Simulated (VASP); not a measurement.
Input of a VASP 6.6.1 run:

INCAR

```
SYSTEM = CsEu
  ALGO = Normal
  EDIFF = 1E-6
  ENCUT = 520
  GGA = PE
  ISIF = 2
  ISMEAR = -1
  ISPIN = 2
  LASPH = .True.
  LCHARG = .False.
  LMAXMIX = 6
  LORBIT = 11
  LREAL = .False.
  LWAVE = .False.
  MAGMOM = -3.75 0
  NBANDS = 24
  NELM = 150
  PREC = Accurate
  SIGMA = 0.05
```

The input KPOINTS:

```
k-points
0
Gamma
  7 7 4
  0 0 0
```

File POSCAR:

```
CsEu
1.0
    4.4644198847      0.0000000000      0.0000000000
   -2.2322099423      3.8663010333      0.0000000000
    0.0000000000      0.0000000000      8.0086310000
Eu Cs
1 1
Direct
    0.6666666667      0.3333333333      0.0000000000
    0.0000000000      0.0000000000      0.5000000000
```

Potentials or basis: VASP PAW PBE potentials, release 64 (Eu, Cs_sv).

Run with:

```bash
$ cat potpaw_PBE.64/Eu/POTCAR potpaw_PBE.64/Cs_sv/POTCAR > POTCAR
$ mpirun -np 1 vasp_std > vasp.out
```

Problem. Estimate the site moments.

Solution. Eu -6.77; Cs -0.02 μB.

Problem. Predict the net moment.

Solution. -7.72 μB per cell.

Stress tensor (GPa, compression positive):
```
-0.31  0.00  0.00
 0.00 -0.31  0.00
 0.00  0.00 -0.23
```

 The state reached can hang on the start; a lower one may exist.

Cost: the PBE single point behind this (2 atoms in its input) took 11 min on one MPI rank of virtual AMD Turin. The host was shared with other jobs.
